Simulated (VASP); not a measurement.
# FeSe2 (Pnnm) in VASP: relaxation of shape and atoms at fixed volume with LDA

Aim: the relaxation of shape and atoms at fixed volume of FeSe2 with LDA.

Everything below comes from runs of VASP 6.6.1. Logs are shortened: lines on timing, memory, paths and dates and some standing lists are left out, and cuts for length are marked.

### Step 1. The cell of the first run

It takes space group Pnnm (No. 58, orthorhombic). The conventional cell has a = 4.783 Å, b = 5.750 Å, c = 3.585 Å, α = 90.00°, β = 90.00°, γ = 90.00°. Within 3.1 Å of Fe (site symmetry 2/m) lie 6 Se at 2.35 to 2.37 Å. Within 3.1 Å of Se (site symmetry m) lie 3 Fe at 2.35 to 2.37 Å and 2 Se at 2.61 to 3.09 Å.

### Step 2. Relaxation of shape and atoms at fixed volume, LDA (16.43 Å³/atom)

INCAR

```
SYSTEM = FeSe2
ALGO = Normal
EDIFF = 1E-6
EDIFFG = -0.01
ENCUT = 600
GGA = CA
IBRION = 2
ISIF = 4
ISMEAR = 0
LASPH = .TRUE.
LCHARG = .FALSE.
LREAL = .FALSE.
LWAVE = .FALSE.
NELM = 60
NSW = 50
PREC = Accurate
SIGMA = 0.02
```

KPOINTS

```
k-points
0
G
  8 6 10
  0 0 0
```

POSCAR

```
FeSe2
1.0
    4.7826704566      0.0000000000      0.0000000000
    0.0000000000      5.7495833533      0.0000000000
    0.0000000000      0.0000000000      3.5850555084
Fe Se
2 4
Direct
    0.0000000000      0.0000000000      0.0000000000
    0.5000000000      0.5000000000      0.5000000000
    0.2201001235      0.3663163630      0.0000000000
    0.7798998765      0.6336836370      0.0000000000
    0.7201001235      0.1336836370      0.5000000000
    0.2798998765      0.8663163630      0.5000000000
```

Potentials or basis: VASP PAW LDA potentials, release 64 (Fe, Se).

Command:

```
> cat potpaw_LDA.64/Fe/POTCAR potpaw_LDA.64/Se/POTCAR > POTCAR
> mpirun -np 1 vasp_std > vasp.out
```

OUTCAR:

```text
SYSTEM = FeSe2
   EDIFF = 1E-6
   EDIFFG = -0.01
   ENCUT = 600
   GGA = CA
   IBRION = 2
   ISIF = 4
   ISMEAR = 0
   LASPH = .TRUE.
   LREAL = .FALSE.
   NELM = 60
   NSW = 50
   PREC = Accurate

 ion  position               nearest neighbor table
   1  0.000  0.000  0.000-   3 2.35   4 2.35   5 2.37   6 2.37   5 2.37   6 2.37
   2  0.500  0.500  0.500-   5 2.35   6 2.35   3 2.37   4 2.37   3 2.37   4 2.37
   3  0.220  0.366  0.000-   1 2.35   2 2.37   2 2.37   4 2.61
   4  0.780  0.634  0.000-   1 2.35   2 2.37   2 2.37   3 2.61
   5  0.720  0.134  0.500-   2 2.35   1 2.37   1 2.37   6 2.61
   6  0.280  0.866  0.500-   2 2.35   1 2.37   1 2.37   5 2.61

  LATTYP: Found a simple orthorhombic cell.
 ALAT       =     3.5850555084
 B/A-ratio  =     1.3340575747
 C/A-ratio  =     1.6037641090

  Lattice vectors:

 A1 = (   0.0000000000,   0.0000000000,   3.5850555084)
 A2 = (   4.7826704566,   0.0000000000,   0.0000000000)
 A3 = (   0.0000000000,   5.7495833533,   0.0000000000)

Analysis of symmetry for initial positions (statically):
=====================================================================
 Subroutine PRICEL returns:
 Original cell was already a primitive cell.

 Routine SETGRP: Setting up the symmetry group for a
 simple orthorhombic supercell.

 Subroutine GETGRP returns: Found  8 space group operations
 (whereof  4 operations were pure point group operations)
 out of a pool of  8 trial point group operations.

The static configuration has the point symmetry C_2h.
 The point group associated with its full space group is D_2h.

Analysis of symmetry for dynamics (positions and initial velocities):
=====================================================================
 Subroutine PRICEL returns:
 Original cell was already a primitive cell.

 Routine SETGRP: Setting up the symmetry group for a
 simple orthorhombic supercell.

 Subroutine GETGRP returns: Found  8 space group operations
 (whereof  4 operations were pure point group operations)
 out of a pool of  8 trial point group operations.

The dynamic configuration has the point symmetry C_2h.
 The point group associated with its full space group is D_2h.

 Subroutine INISYM returns: Found  8 space group operations
 (whereof  4 operations are pure point group operations),
 and found     1 'primitive' translations

----------------------------------------------------------------------------------------

                                     Primitive cell

[... 108 lines left out ...]
   PSTRESS=    0.0 pullay stress
   NELECT =      40.0000    total number of electrons
   NUPDOWN=      -1.0000    fix difference up-down
   EMIN   =  10.00;   EMAX   =-10.00  energy-range for DOS
   EFERMI =   0.00;   METHOD = LEGACY
   ISMEAR =     0;   SIGMA  =   0.02  broadening in eV -4-tet -1-fermi 0-gaus
   EFERMI_NEDOS =   21; number of points for ismear=-14 and -15
   IALGO  =     38    algorithm
   IMIX   =      4    mixing-type and parameters
     AMIX     =   0.40;   BMIX     =  1.00
     AMIX_MAG =   1.60;   BMIX_MAG =  1.00
  volume/ion in A,a.u.               =      16.43       110.88
  Fermi-wavevector in a.u.,A,eV,Ry     =   1.211976  2.290302 19.985396  1.468885
  Thomas-Fermi vector in A             =   2.347474
   LORBIT       =      0    0 simple, 1 ext, 2 COOP (PROOUT), +10 PAW based schemes
   GGA     = CA    functional components
   LHFCALC =     F    Hartree Fock is set to
   AEXX    =    0.0000 exact exchange contribution
   IVDW    =     0    specifies the selected vdW correction
   LEPSILON=     F    determine dielectric tensor
   LRPA    =     F    only Hartree local field effects (RPA)
 conjugate gradient relaxation of ions
 non-spin polarized calculation
 Gauss-broadening in eV      SIGMA  =   0.02
  energy-cutoff  :      600.00
  volume of cell :       98.58
 maximum number of plane-waves:      3320
 NGX is ok and might be reduce to    40

--------------------------------------- Ionic step        1  -------------------------------------------

 number of electron      39.9999987 magnetization

 Free energy of the ion-electron system (eV)
  ---------------------------------------------------
  ext. energy  EPLUGINS =         0.00000000
  ---------------------------------------------------
  free energy    TOTEN  =       -38.24804180 eV

  energy without entropy =      -38.24804180  energy(sigma->0) =      -38.24804180

------------------------ aborting loop because EDIFF is reached ----------------------------------------

  FORCE on cell =-STRESS in cart. coord.  units (eV):
  Direction    XX          YY          ZZ          XY          YZ          ZX
  --------------------------------------------------------------------------------------
  -------------------------------------------------------------------------------------
  Total       -4.3542249     -4.4361184     -4.5195351      0.0000000      0.0000000      0.0000000
  in kB      -70.7650343    -72.0959710    -73.4516621      0.0000000      0.0000000      0.0000000
  external PRESSURE =     -72.1042225 kB  Pullay stress =       0.0000000 kB
[... 67 lines left out ...]
--------------------------------------- Ionic step        3  -------------------------------------------

 number of electron      39.9999987 magnetization

 Free energy of the ion-electron system (eV)
  ---------------------------------------------------
  ext. energy  EPLUGINS =         0.00000000
  ---------------------------------------------------
  free energy    TOTEN  =       -38.24838389 eV

  energy without entropy =      -38.24838389  energy(sigma->0) =      -38.24838389

 E-fermi :   6.3295     XC(G=0): -11.4518

 val. band max:        6.1937695360   @ k =   0.3750   0.0000   0.0000
 cond. band min:       6.4264813966   @ k =   0.0000   0.5000   0.5000
 fundamental gap:      0.2327118606
 Fermi energy:         6.3294750407

 k-point     1 :       0.0000    0.0000    0.0000
  band No.  band energies     occupation
      1      -9.9287      2.00000
      2      -7.5874      2.00000
      3      -6.7412      2.00000
      4      -6.1657      2.00000
      5      -0.9289      2.00000
      6       0.2920      2.00000
[... 637 lines left out ...]
     23       7.9418      0.00000
     24       8.0190      0.00000

 [... further k-points ...]

------------------------ aborting loop because EDIFF is reached ----------------------------------------

  FORCE on cell =-STRESS in cart. coord.  units (eV):
  Direction    XX          YY          ZZ          XY          YZ          ZX
  --------------------------------------------------------------------------------------
  -------------------------------------------------------------------------------------
  Total       -4.4337683     -4.4713802     -4.3869463      0.0000000      0.0000000      0.0000000
  in kB      -72.0577764    -72.6690479    -71.2968247      0.0000000      0.0000000      0.0000000
  external PRESSURE =     -72.0078830 kB  Pullay stress =       0.0000000 kB
[... 21 lines left out ...]
  FREE ENERGIE OF THE ION-ELECTRON SYSTEM (eV)
  ---------------------------------------------------
  free  energy   TOTEN  =       -38.2483838925 eV

  energy  without entropy=      -38.2483838925  energy(sigma->0) =      -38.24838389

 reached required accuracy - stopping structural energy minimisation
```

OSZICAR:

```text
N       E                     dE             d eps       ncg     rms          rms(c)
DAV:   1     0.349090897209E+03    0.34909E+03   -0.19076E+04  5760   0.188E+03
DAV:   2     0.556284562078E+01   -0.34353E+03   -0.33779E+03  5760   0.396E+02
DAV:   3    -0.386618989155E+02   -0.44225E+02   -0.43187E+02  8880   0.146E+02
DAV:   4    -0.408276358087E+02   -0.21657E+01   -0.21469E+01  7752   0.325E+01
[... 20 lines left out ...]
DAV:   1    -0.382483676480E+02   -0.20155E-04   -0.36637E-03  5816   0.350E-01    0.362E-02
DAV:   2    -0.382483886755E+02   -0.21027E-04   -0.31579E-04  8504   0.159E-01    0.177E-02
DAV:   3    -0.382483884545E+02    0.22095E-06   -0.36541E-05  8840   0.844E-02    0.177E-02
DAV:   4    -0.382483848635E+02    0.35910E-05   -0.25279E-05  8432   0.700E-02    0.886E-03
DAV:   5    -0.382483838925E+02    0.97103E-06   -0.31485E-06  4432   0.216E-02
   3 F= -.38248384E+02 E0= -.38248384E+02  d E =-.342088E-03
```

Wall time 17 min (1 thread of Oxide Virtual Turin-like, shared host); peak memory 0.4 GiB.

What came out:

```yaml
Free_energy: -38.2484 eV
Energy_gained_by_relaxing: 0.1 meV/atom
Ionic_steps: 3
Pressure_after_relaxing: -7.2 GPa
Largest_force_after_relaxing: 0.007 eV/Å
Band_gap_on_the_k_mesh: 0.23 eV (least direct gap 0.76 eV)
```

Forces on the atoms (eV/Å):
```
Fe   0.000  0.000  0.000
Fe   0.000  0.000  0.000
Se   0.006 -0.003  0.000
Se  -0.006  0.003  0.000
Se   0.006  0.003  0.000
Se  -0.006 -0.003  0.000
```

Step by step:
| step | energy change (eV) | largest force (eV/Å) | pressure (GPa) | volume (Å³) |
| --- | --- | --- | --- | --- |
| 1 | 0.0000 | 0.0436 | -7.21 | 98.58 |
| 2 | -0.0003 | 0.0155 | -7.19 | 98.58 |
| 3 | -0.0003 | 0.0070 | -7.20 | 98.58 |

Final structure:
```yaml
crystal:
  lattice:
    - [4.78709, 0.00000, 0.00000]
    - [0.00000, 5.74962, 0.00000]
    - [0.00000, 0.00000, 3.58172]
  atoms:
    - { symbol: Fe, position: [0.00000, 0.00000, 0.00000] }
    - { symbol: Fe, position: [0.50000, 0.50000, 0.50000] }
    - { symbol: Se, position: [0.22070, 0.36642, 0.00000] }
    - { symbol: Se, position: [0.77930, 0.63358, 0.00000] }
    - { symbol: Se, position: [0.72070, 0.13358, 0.50000] }
    - { symbol: Se, position: [0.27930, 0.86642, 0.50000] }
```

Levels at points of the mesh, in eV from the valence-band top:
```csv
k point,band 17,band 18,band 19,band 20,band 21,band 22,band 23,band 24
"(0.00, 0.00, 0.00)",-0.88,-0.85,-0.68,-0.46,0.76,1.03,2.43,2.71
"(0.50, 0.00, 0.00)",-0.77,-0.77,-0.24,-0.24,1.24,1.24,1.89,1.89
"(0.00, 0.50, 0.00)",-0.85,-0.85,-0.41,-0.41,0.59,0.59,2.21,2.21
"(0.50, 0.50, 0.00)",-1.13,-1.13,-0.98,-0.98,0.78,0.78,1.96,1.96
"(0.00, 0.00, 0.50)",-0.81,-0.81,-0.58,-0.58,0.94,0.94,1.24,1.24
"(0.50, 0.00, 0.50)",-0.72,-0.72,-0.52,-0.52,0.87,0.87,1.25,1.25
"(0.00, 0.50, 0.50)",-1.37,-1.37,-0.55,-0.55,0.23,0.23,1.94,1.94
"(0.50, 0.50, 0.50)",-0.57,-0.57,-0.53,-0.53,0.94,0.94,1.68,1.68
```
